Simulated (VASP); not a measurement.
Set up this calculation in VASP 6.6.1, as the native input.

```
Task                   : single point
Functional             : PBE
Potentials or basis    : VASP PAW PBE potentials, release 64 (Ni, O)
Cutoff                 : 520 eV
k mesh                 : 14 × 14 × 14
Occupations            : gaussian, width 0.05 eV
Spin                   : no spin polarisation
Dipole correction      : no
Further INCAR settings : ALGO = Normal; EDIFF = 1e-06; NBANDS = 15
```

The structure of NiO lies in POSCAR:

```
NiO
1.0
    0.0000000000      2.0515235726      2.0515235726
    2.0515235726      0.0000000000      2.0515235726
    2.0515235726      2.0515235726      0.0000000000
Ni O
1 1
Direct
    0.0000000000      0.0000000000      0.0000000000
    0.5000000000      0.5000000000      0.5000000000
```

This cell differs from its parent crystal: volume scaled by 0.960.

The input as run:

INCAR

```
SYSTEM = NiO
PREC = Accurate
ENCUT = 520
EDIFF = 1E-6
ISMEAR = 0
SIGMA = 0.05
LREAL = .False.
LASPH = .True.
NELM = 80
ALGO = Normal
ISIF = 2
LWAVE = .False.
LCHARG = .False.
GGA = PE
NBANDS = 15
```

KPOINTS

```
regular mesh
0
Gamma
  14 14 14
  0 0 0
```

Potentials or basis: VASP PAW PBE potentials, release 64 (Ni, O).

Command:

```sh
$ cat potpaw_PBE.64/Ni/POTCAR potpaw_PBE.64/O/POTCAR > POTCAR
$ mpirun -np 1 vasp_std > vasp.out
```

Results of the run:

```yaml
Pressure: 9.4 GPa
Band_gap_on_the_k_mesh: zero (band 8 reaches 10.07 eV, above the bottom of band 9 at 7.01 eV)
```

Caveat: the run has no spin polarisation; semilocal functionals often make such compounds metallic where correlation or magnetic order opens a gap, which also shifts bond lengths.

It took 18 s on 1 thread of Intel(R) Xeon(R) Platinum 8488C (Sapphire Rapids) (shared host), peak memory 0.16 GiB.
